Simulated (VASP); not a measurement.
# ZrSe2 in VASP: single point with PBE

Aim: the single point of ZrSe2 with PBE.

All numbers are computed with VASP 6.6.1; they aren't measurements. Logs are shortened: lines on timing, memory, paths and dates and some standing lists are left out, and cuts for length are marked.

**1. The cell of the first run**

The cell holds a slab with vacuum, 3 atoms: a = 3.742 Å, b = 3.742 Å, c = 24.660 Å, α = 90.00°, β = 90.00°, γ = 120.00°.

**2. Single point, PBE**

INCAR reads:

```
SYSTEM = ZrSe2
ALGO = Normal ; DIPOL = 0.5 0.5 0.641
EDIFF = 1E-6 ; ENCUT = 400
GGA = PE ; GGA_COMPAT = .FALSE.
IDIPOL = 3 ; ISIF = 2
ISMEAR = 0 ; LASPH = .TRUE.
LCHARG = .FALSE. ; LDIPOL = .TRUE.
LREAL = .FALSE. ; LWAVE = .FALSE.
NBANDS = 19 ; NELM = 120
NELMDL = -8 ; PREC = Accurate
SIGMA = 0.04
```

KPOINTS reads:

```
k-points
0
G
  12 12 1
  0 0 0
```

POSCAR reads:

```
ZrSe2
1.0
    3.7423821760      0.0000000000      0.0000000000
   -1.8711910880      3.2409980351      0.0000000000
    0.0000000000      0.0000000000     24.6600000000
Se Zr
2 1
Direct
    0.0000000000      0.0000000000      0.5759966623
    0.3333333333      0.6666666667      0.7063806240
    0.6666666667      0.3333333333      0.6411885867
```

Potentials or basis: VASP PAW PBE potentials, release 64 (Se, Zr_sv).

Launch:

```sh
cat potpaw_PBE.64/Se/POTCAR potpaw_PBE.64/Zr_sv/POTCAR > POTCAR
mpirun -np 1 vasp_std > vasp.out
```

OUTCAR:

```text
SYSTEM = ZrSe2
   EDIFF = 1E-6
   ENCUT = 400
   GGA = PE
   ISIF = 2
   ISMEAR = 0
   LASPH = .TRUE.
   LREAL = .FALSE.
   NELM = 120
   NELMDL = -8
   PREC = Accurate

 ion  position               nearest neighbor table
   1  0.000  0.000  0.576-   3 2.69   3 2.69   3 2.69
   2  0.333  0.667  0.706-   3 2.69   3 2.69   3 2.69
   3  0.667  0.333  0.641-   1 2.69   1 2.69   1 2.69   2 2.69   2 2.69   2 2.69

  LATTYP: Found a hexagonal cell.
 ALAT       =     3.7423821760
 C/A-ratio  =     6.5893858084

  Lattice vectors:

 A1 = (   3.7423821760,   0.0000000000,   0.0000000000)
 A2 = (  -1.8711910880,   3.2409980351,   0.0000000000)
 A3 = (   0.0000000000,   0.0000000000,  24.6600000000)

Analysis of symmetry for initial positions (statically):
=====================================================================
 Subroutine PRICEL returns:
 Original cell was already a primitive cell.

 Routine SETGRP: Setting up the symmetry group for a
 hexagonal supercell.

 Subroutine GETGRP returns: Found 12 space group operations
 (whereof  6 operations were pure point group operations)
 out of a pool of 24 trial point group operations.

The static configuration has the point symmetry C_3v.
 The point group associated with its full space group is D_3d.

Analysis of symmetry for dynamics (positions and initial velocities):
=====================================================================
 Subroutine PRICEL returns:
 Original cell was already a primitive cell.

 Routine SETGRP: Setting up the symmetry group for a
 hexagonal supercell.

 Subroutine GETGRP returns: Found 12 space group operations
 (whereof  6 operations were pure point group operations)
 out of a pool of 24 trial point group operations.

The dynamic configuration has the point symmetry C_3v.
 The point group associated with its full space group is D_3d.

 Subroutine INISYM returns: Found 12 space group operations
 (whereof  6 operations are pure point group operations),
 and found     1 'primitive' translations

----------------------------------------------------------------------------------------

                                     Primitive cell

  volume of cell :     299.1025

  direct lattice vectors                    reciprocal lattice vectors
     3.742382176  0.000000000  0.000000000     0.267209481  0.154273466  0.000000000
    -1.871191088  3.240998035  0.000000000     0.000000000  0.308546932  0.000000000
     0.000000000  0.000000000 24.660000000     0.000000000  0.000000000  0.040551500

  length of vectors
     3.742382176  3.742382176 24.660000000     0.308546932  0.308546932  0.040551500

  position of ions in fractional coordinates (direct lattice)
     0.000000000  0.000000000  0.575996662
     0.333333333  0.666666667  0.706380624
     0.666666667  0.333333333  0.641188587

  ion indices of the primitive-cell ions
   primitive index   ion index
                 1           1
                 2           2
                 3           3

----------------------------------------------------------------------------------------

 KPOINTS: k-points

Automatic generation of k-mesh.
 Grid dimensions read from file:
 generate k-points for:   12   12    1

 Generating k-lattice:

  Cartesian coordinates                     Fractional coordinates (reciprocal lattice)
     0.022267457  0.012856122  0.000000000     0.083333333  0.000000000  0.000000000
     0.000000000  0.025712244  0.000000000     0.000000000  0.083333333  0.000000000
     0.000000000  0.000000000  0.040551500     0.000000000  0.000000000  1.000000000

  Length of vectors
     0.025712244  0.025712244  0.040551500

  Shift w.r.t. Gamma in fractional coordinates (k-lattice)
     0.000000000  0.000000000  0.000000000

 Subroutine IBZKPT returns following result:
 ===========================================

 Found     19 irreducible k-points:

 Following reciprocal coordinates:
            Coordinates               Weight
  0.000000  0.000000  0.000000      1.000000
  0.083333  0.000000  0.000000      6.000000
  0.166667  0.000000  0.000000      6.000000
  0.250000  0.000000  0.000000      6.000000
  0.333333  0.000000  0.000000      6.000000
  0.416667  0.000000  0.000000      6.000000
[... 11 lines left out ...]
  0.333333  0.250000  0.000000     12.000000
  0.333333  0.333333  0.000000      2.000000
   k-points           NKPTS =     19   k-points in BZ     NKDIM =     19   number of bands    NBANDS=     19
   number of dos      NEDOS =    301   number of ions     NIONS =      3
   total plane-waves  NPLWV =  93312
   dimension x,y,z NGX =    24 NGY =   24 NGZ =  162
   dimension x,y,z NGXF=    48 NGYF=   48 NGZF=  324
   ions per type =               2   1
   NGX,Y,Z   is equivalent  to a cutoff of  10.66, 10.66, 10.92 a.u.
   NGXF,Y,Z  is equivalent  to a cutoff of  21.32, 21.32, 21.84 a.u.
 SYSTEM =  ZrSe2
   PREC   = accura    normal or accurate (medium, high low for compatibility)
   ISTART =      0    job   : 0-new  1-cont  2-samecut
   ICHARG =      2    charge: 1-file 2-atom 10-const
   ISPIN  =      1    spin polarized calculation?
   LNONCOLLINEAR =      F non collinear calculations
   LSORBIT =      F    spin-orbit coupling
   LASPH  =      T    aspherical Exc in radial PAW
   ENCUT  =  400.0 eV  29.40 Ry    5.42 a.u.   6.10  6.10 40.21*2*pi/ulx,y,z
   NELM   =    120;   NELMIN=  2; NELMDL= -8     # of ELM steps
   EDIFF  = 0.1E-05   stopping-criterion for ELM
   LREAL  =      F    real-space projection
   EDIFFG = 0.1E-04   stopping-criterion for IOM
   NSW    =      0    number of steps for IOM
   IBRION =     -1    ionic relax: 0-MD 1-quasi-New 2-CG
   NFREE  =      0    steps in history (QN), initial steepest desc. (CG)
   ISIF   =      2    stress and relaxation
   ISYM   =      2    0-nonsym 1-usesym 2-fastsym
   POTIM  = 0.5000    time-step for ionic-motion
   TEBEG  =    0.0;   TEEND  =   0.0 temperature during run
   PSTRESS=    0.0 pullay stress
   NELECT =      24.0000    total number of electrons
   NUPDOWN=      -1.0000    fix difference up-down
   EMIN   =  10.00;   EMAX   =-10.00  energy-range for DOS
   EFERMI =   0.00;   METHOD = LEGACY
   ISMEAR =     0;   SIGMA  =   0.04  broadening in eV -4-tet -1-fermi 0-gaus
   EFERMI_NEDOS =   21; number of points for ismear=-14 and -15
   IALGO  =     38    algorithm
   IMIX   =      4    mixing-type and parameters
     AMIX     =   0.40;   BMIX     =  1.00
     AMIX_MAG =   1.60;   BMIX_MAG =  1.00
  volume/ion in A,a.u.               =      99.70       672.81
  Fermi-wavevector in a.u.,A,eV,Ry     =   0.706109  1.334353  6.783733  0.498590
  Thomas-Fermi vector in A             =   1.791801
   LORBIT       =      0    0 simple, 1 ext, 2 COOP (PROOUT), +10 PAW based schemes
   GGA     = PE    functional components
   LHFCALC =     F    Hartree Fock is set to
   AEXX    =    0.0000 exact exchange contribution
   IVDW    =     0    specifies the selected vdW correction
   LEPSILON=     F    determine dielectric tensor
   LRPA    =     F    only Hartree local field effects (RPA)
 non-spin polarized calculation
 Gauss-broadening in eV      SIGMA  =   0.04
  energy-cutoff  :      400.00
  volume of cell :      299.10
 maximum number of plane-waves:      5480
   NGX = 13   NGY = 13   NGZ = 81

 dipolmoment           0.000000      0.000000      0.000003 electrons x Angstroem

 number of electron      24.0000000 magnetization

 dipolmoment           0.000000      0.000000     -0.000021 electrons x Angstroem

 Free energy of the ion-electron system (eV)
  ---------------------------------------------------
  ext. energy  EPLUGINS =         0.00000000
  ---------------------------------------------------
  free energy    TOTEN  =       -19.57959883 eV

  energy without entropy =      -19.57959883  energy(sigma->0) =      -19.57959883

 E-fermi :  -2.8042     XC(G=0):  -2.8431

 val. band max:       -2.9600941593   @ k =   0.0000   0.0000   0.0000
 cond. band min:      -2.6453504461   @ k =   0.5000   0.0000   0.0000
 fundamental gap:      0.3147437132
 Fermi energy:        -2.8041571490

 k-point     1 :       0.0000    0.0000    0.0000
  band No.  band energies     occupation
      1     -52.4277      2.00000
      2     -30.4740      2.00000
      3     -30.3582      2.00000
      4     -30.3582      2.00000
      5     -16.0295      2.00000
      6     -15.1622      2.00000
[... 11 lines left out ...]
     18       1.4931      0.00000
     19       2.1800      0.00000

 k-point     2 :       0.0833    0.0000    0.0000
  band No.  band energies     occupation
      1     -52.4267      2.00000
      2     -30.4707      2.00000
      3     -30.3722      2.00000
      4     -30.3613      2.00000
      5     -15.9660      2.00000
      6     -15.1571      2.00000
[... 11 lines left out ...]
     18       1.7600      0.00000
     19       2.3082      0.00000

 k-point     3 :       0.1667    0.0000    0.0000
  band No.  band energies     occupation
      1     -52.4241      2.00000
      2     -30.4618      2.00000
      3     -30.4101      2.00000
      4     -30.3695      2.00000
      5     -15.7885      2.00000
      6     -15.1419      2.00000
[... 11 lines left out ...]
     18       2.3085      0.00000
     19       2.6522      0.00000

 k-point     4 :       0.2500    0.0000    0.0000
  band No.  band energies     occupation
      1     -52.4205      2.00000
      2     -30.4630      2.00000
      3     -30.4479      2.00000
      4     -30.3807      2.00000
      5     -15.5397      2.00000
      6     -15.1127      2.00000
[... 11 lines left out ...]
     18       2.8615      0.00000
     19       3.1448      0.00000

 k-point     5 :       0.3333    0.0000    0.0000
  band No.  band energies     occupation
      1     -52.4170      2.00000
      2     -30.5127      2.00000
      3     -30.4365      2.00000
      4     -30.3919      2.00000
      5     -15.3128      2.00000
      6     -15.0396      2.00000
[... 11 lines left out ...]
     18       3.0291      0.00000
     19       3.7143      0.00000

 k-point     6 :       0.4167    0.0000    0.0000
  band No.  band energies     occupation
      1     -52.4143      2.00000
      2     -30.5494      2.00000
      3     -30.4275      2.00000
      4     -30.4000      2.00000
      5     -15.2177      2.00000
      6     -14.8968      2.00000
[... 11 lines left out ...]
     18       2.5970      0.00000
     19       3.1242      0.00000

 k-point     7 :       0.5000    0.0000    0.0000
  band No.  band energies     occupation
      1     -52.4134      2.00000
      2     -30.5627      2.00000
      3     -30.4242      2.00000
      4     -30.4030      2.00000
      5     -15.1995      2.00000
      6     -14.8229      2.00000
[... 11 lines left out ...]
     18       2.3714      0.00000
     19       2.9824      0.00000

 k-point     8 :       0.0833    0.0833    0.0000
  band No.  band energies     occupation
      1     -52.4249      2.00000
      2     -30.4646      2.00000
      3     -30.3975      2.00000
      4     -30.3676      2.00000
      5     -15.8453      2.00000
      6     -15.1472      2.00000
[... 146 lines left out ...]
 k-point    15 :       0.3333    0.1667    0.0000
  band No.  band energies     occupation
      1     -52.4134      2.00000
      2     -30.5359      2.00000
      3     -30.4316      2.00000
      4     -30.4233      2.00000
      5     -15.1110      2.00000
      6     -14.9222      2.00000
[... 11 lines left out ...]
     18       3.5405      0.00000
     19       3.8547      0.00000

 k-point    16 :       0.4167    0.1667    0.0000
  band No.  band energies     occupation
      1     -52.4125      2.00000
      2     -30.5447      2.00000
      3     -30.4359      2.00000
      4     -30.4217      2.00000
      5     -15.0999      2.00000
      6     -14.8538      2.00000
[... 11 lines left out ...]
     18       3.4087      0.00000
     19       3.7295      0.00000

 k-point    17 :       0.2500    0.2500    0.0000
  band No.  band energies     occupation
      1     -52.4134      2.00000
      2     -30.5229      2.00000
      3     -30.4444      2.00000
      4     -30.4237      2.00000
      5     -15.0306      2.00000
      6     -15.0061      2.00000
[... 11 lines left out ...]
     18       4.1131      0.00000
     19       4.1272      0.00000

 k-point    18 :       0.3333    0.2500    0.0000
  band No.  band energies     occupation
      1     -52.4121      2.00000
      2     -30.5244      2.00000
      3     -30.4647      2.00000
      4     -30.4202      2.00000
      5     -15.0102      2.00000
      6     -14.9039      2.00000
[... 11 lines left out ...]
     18       4.1218      0.00000
     19       4.2435      0.00000

 k-point    19 :       0.3333    0.3333    0.0000
  band No.  band energies     occupation
      1     -52.4116      2.00000
      2     -30.4987      2.00000
      3     -30.4987      2.00000
      4     -30.4187      2.00000
      5     -14.9353      2.00000
      6     -14.9351      2.00000
[... 11 lines left out ...]
     18       4.2218      0.00000
     19       4.8762      0.00000

------------------------ aborting loop because EDIFF is reached ----------------------------------------

 vacuum level on the upper side and lower side of the slab       (xc-potential included)        -0.053        -0.049

  FORCE on cell =-STRESS in cart. coord.  units (eV):
  Direction    XX          YY          ZZ          XY          YZ          ZX
  --------------------------------------------------------------------------------------
  -------------------------------------------------------------------------------------
  Total        0.9394388      0.9394388      0.0131925      0.0000000      0.0000000      0.0000000
  in kB        5.0322142      5.0322142      0.0706673      0.0000000      0.0000000      0.0000000
  external PRESSURE =       3.3783652 kB  Pullay stress =       0.0000000 kB

 VOLUME and BASIS-vectors are now :
 -----------------------------------------------------------------------------
  energy-cutoff  :      400.00
  volume of cell :      299.10
      direct lattice vectors                 reciprocal lattice vectors
     3.742382176  0.000000000  0.000000000     0.267209481  0.154273466  0.000000000
    -1.871191088  3.240998035  0.000000000     0.000000000  0.308546932  0.000000000
     0.000000000  0.000000000 24.660000000     0.000000000  0.000000000  0.040551500

 POSITION                                       TOTAL-FORCE (eV/Angst)
 -----------------------------------------------------------------------------------
      0.00000      0.00000     14.20408        -0.000000     -0.000000     -0.017717
     -0.00000      2.16067     17.41935         0.000000      0.000000      0.017717
      1.87119      1.08033     15.81171        -0.000000      0.000000      0.000000
 -----------------------------------------------------------------------------------
    total drift:                               -0.000000      0.000000     -0.002108

  FREE ENERGIE OF THE ION-ELECTRON SYSTEM (eV)
  ---------------------------------------------------
  free  energy   TOTEN  =       -19.5795988263 eV

  energy  without entropy=      -19.5795988261  energy(sigma->0) =      -19.57959883

 vacuum level on the upper side and lower side of the slab         2.429         2.430
```

It took 2.6 min on 1 thread of Intel Xeon (Emerald Rapids), shared host; peak memory 0.32 GiB.

Results:

- Free energy: -19.5796 eV
- Largest force: 0.018 eV/Å
- Band gap on the k mesh: 0.31 eV (least direct gap 1.09 eV)

Forces in eV/Å, atoms in the order of the input:
```
Se   0.000  0.000 -0.018
Se   0.000  0.000  0.018
Zr   0.000  0.000  0.000
```

Caveat: semilocal functionals underestimate gaps, and a narrow one can read as zero.
